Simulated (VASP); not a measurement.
Wanted: the native input for a VASP 6.6.1 run.

```yaml
Task: single point
Functional: HSE06
Potentials_or_basis: VASP PAW PBE potentials, release 64 (Mo_sv, S)
Cutoff: 520 eV
k_mesh: 6 × 6 × 1
Occupations: gaussian, width 0.01 eV
Spin: no spin polarisation
Dipole_correction: yes
Grid_for_exact_exchange_PRECFOCK: Normal
Further_INCAR_settings: ALGO = Normal; EDIFF = 1e-07; NBANDS = 20
Share_of_exact_exchange: 0.25
Screening_parameter: 0.2079 1/Å
```

MoS2, a slab with vacuum:

```xyz
3
Lattice="3.0565 0.0000 0.0000 -1.5283 2.7573 0.0000 0.0000 0.0000 30.5725" Properties=species:S:1:pos:R:3 pbc="T T T"
Mo    0.0000    1.8457    9.0000
S     1.5283    0.9153   10.5730
S     1.5283    0.9153    7.4270
```

This cell differs from its parent crystal: uniaxial x strain -4.0%.

One way to write it, as run:

POSCAR

```
MoS2
1.0
    3.0565151163      0.0000000000      0.0000000000
   -1.5282575581      2.7573122269      0.0000000000
    0.0000000000      0.0000000000     30.5725179208
Mo S
1 2
Direct
    0.3346953272      0.6693906544      0.2943820337
    0.6659856697      0.3319713395      0.3458337713
    0.6659856697      0.3319713395      0.2429302961
```

INCAR.step1

```
SYSTEM = MoS2
PREC     = Accurate       ! precision mode
ENCUT    = 520            ! plane-wave cutoff, eV
EDIFF    = 1E-5           ! SCF threshold, eV
ISMEAR   = 0              ! smearing method
SIGMA    = 0.01           ! smearing width, eV
LREAL    = .FALSE.        ! projectors in reciprocal space
LASPH    = .TRUE.         ! aspherical terms in the spheres
NELM     = 100            ! most SCF steps
ALGO     = Normal         ! electronic algorithm
ISIF     = 2              ! what is computed and relaxed
LWAVE    = .TRUE.         ! write WAVECAR
LCHARG   = .FALSE.        ! write CHGCAR
LDIPOL   = .TRUE.       
IDIPOL   = 3            
DIPOL    = 0.5 0.5 0.294
GGA      = PE             ! functional
NBANDS   = 20             ! bands
```

INCAR.step2

```
SYSTEM = MoS2
PREC     = Accurate       ! precision mode
ENCUT    = 520            ! plane-wave cutoff, eV
EDIFF    = 1E-7           ! SCF threshold, eV
ISMEAR   = 0              ! smearing method
SIGMA    = 0.01           ! smearing width, eV
LREAL    = .FALSE.        ! projectors in reciprocal space
LASPH    = .TRUE.         ! aspherical terms in the spheres
NELM     = 100            ! most SCF steps
ALGO     = Normal         ! electronic algorithm
ISIF     = 2              ! what is computed and relaxed
LWAVE    = .FALSE.        ! write WAVECAR
LCHARG   = .FALSE.        ! write CHGCAR
LDIPOL   = .TRUE.       
IDIPOL   = 3            
DIPOL    = 0.5 0.5 0.294
GGA      = PE             ! functional
LHFCALC  = .TRUE.         ! exact exchange
HFSCREEN = 0.2079         ! screening, 1/A
PRECFOCK = Normal       
ISTART   = 1            
NBANDS   = 20             ! bands
```

KPOINTS

```
regular mesh
0
G
  6 6 1
  0 0 0
```

Potentials or basis: VASP PAW PBE potentials, release 64 (Mo_sv, S).

Run with:

```sh
$ cat potpaw_PBE.64/Mo_sv/POTCAR potpaw_PBE.64/S/POTCAR > POTCAR
$ cp INCAR.step1 INCAR
$ mpirun -np 1 vasp_std > vasp.out
$ cp INCAR.step2 INCAR
$ mpirun -np 1 vasp_std > vasp.out
```

Results of the run:

```yaml
Largest_force: 0.357 eV/Å
Band_gap_on_the_k_mesh: 2.40 eV
```

Caveat: the cell differs from its parent crystal (uniaxial x strain -4.0%); the PAW data sets were made with another functional, which shifts forces and pressure a little.

Wall time 2.3 h on 1 thread of Oxide Virtual Turin-like Processor (shared host), peak memory 0.51 GiB.
